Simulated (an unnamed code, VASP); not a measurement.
**ZnS: VASP beside the unnamed code**

Contents of POSCAR:

```
ZnS
1.0
   -3.8067217533      0.0000000000      0.0000000000
    0.0000000000      0.0000000000     -6.2457351331
    0.0000000000     -6.5934354870      0.0000000000
Zn S
4 4
Direct
    0.5000000000      0.9983750704      0.1655245653
    0.0000000000      0.9925065047      0.6678073554
    0.0000000000      0.4908487882      0.3321912319
    0.5000000000      0.4967173539      0.8344740220
    0.5000000000      0.6062636518      0.1543287572
    0.0000000000      0.6203880707      0.6790074571
    0.0000000000      0.1345124896      0.3209954238
    0.5000000000      0.1203880707      0.8456741237
```

Contents of INCAR.step1:

```
SYSTEM = ZnS
ALGO = Normal
EDIFF = 1E-4
ENCUT = 520
GGA = PE
ISMEAR = 0
LASPH = .TRUE.
LCHARG = .FALSE.
LREAL = .FALSE.
LWAVE = .TRUE.
NBANDS = 46
NELM = 100
PREC = Accurate
SIGMA = 0.05
```

INCAR.step2

```
SYSTEM = ZnS
ALGO = Normal
EDIFF = 1E-6
ENCUT = 520
ISIF = 2
ISMEAR = 0
ISTART = 1
LASPH = .TRUE.
LCHARG = .FALSE.
LMIXTAU = .TRUE.
LREAL = .FALSE.
LWAVE = .FALSE.
METAGGA = R2SCAN
NBANDS = 46
NELM = 100
PREC = Accurate
SIGMA = 0.05
```

File KPOINTS:

```
k-points
0
G
  6 4 4
  0 0 0
```

Input for the unnamed code:

```yaml
crystal:
  lattice:
    - [-3.8067217533, 0.0, 0.0]
    - [0.0, 0.0, -6.2457351331]
    - [0.0, -6.593435487, 0.0]
  atoms:
    - { symbol: Zn, position: [0.5, 0.9983750704, 0.1655245653] }
    - { symbol: Zn, position: [0.0, 0.9925065047, 0.6678073554] }
    - { symbol: Zn, position: [0.0, 0.4908487882, 0.3321912319] }
    - { symbol: Zn, position: [0.5, 0.4967173539, 0.834474022] }
    - { symbol: S, position: [0.5, 0.6062636518, 0.1543287572] }
    - { symbol: S, position: [0.0, 0.6203880707, 0.6790074571] }
    - { symbol: S, position: [0.0, 0.1345124896, 0.3209954238] }
    - { symbol: S, position: [0.5, 0.1203880707, 0.8456741237] }
basis:
  ecutwfc: 500
kpoints:
  mp_grid: { grid: [6, 4, 4] }
hamiltonian:
  xc: r2scan
scf:
  occupations: { method: gaussian, width: 0.05 }
output:
  forces: true
  stress: true
  eigenvalues: true
```

Change from the starting cell: mode 23 (339.3 1/cm) frozen in, largest displacement -0.120 Å.

Alike in both runs: task single point; functional r2SCAN; k mesh 6 × 4 × 4; occupations gaussian, width 0.05 eV; no spin polarisation.

|  | VASP | unnamed code |
| --- | --- | --- |
| version | VASP 6.6.1 | unnamed code |
| potentials or method | VASP PAW PBE potentials, release 64 (Zn, S) | scalar-relativistic, plane waves, PAW |
| plane-wave cutoff (eV) | 520 | 500 |
| valence electrons in the cell | 72 | 72 |

```tsv
	VASP	unnamed code	unnamed code less VASP
gap on the k mesh at the Fermi level (eV)	2.73	2.72	-0.009
least direct gap on the mesh (eV)	2.73	2.72	-0.009
pressure (GPa)	0.8	0.7	-0.07
traceless stress, the component that is largest in VASP (GPa)	-0.41	-0.47	-0.057
rms of the force components (eV/Å)	0.636	0.634	-0.0018
```

VASP's potentials were made for PBE, not for r2SCAN. Atom by atom the forces differ by 0.006 eV/Å (rms over components).

How long it took:

- unnamed code: 37 s of wall time on 2 threads of a virtual AMD Turin (Zen 5), started by `dft run input.yaml --threads 2 --pin off --max-ram 5120MiB --backend cpu --events-out ev --progress --plain --runs-dir out`.

Each time is that of a single run on a host shared with other jobs, which can slow it. A time includes anything else that the run computed. The unnamed code was a development build.
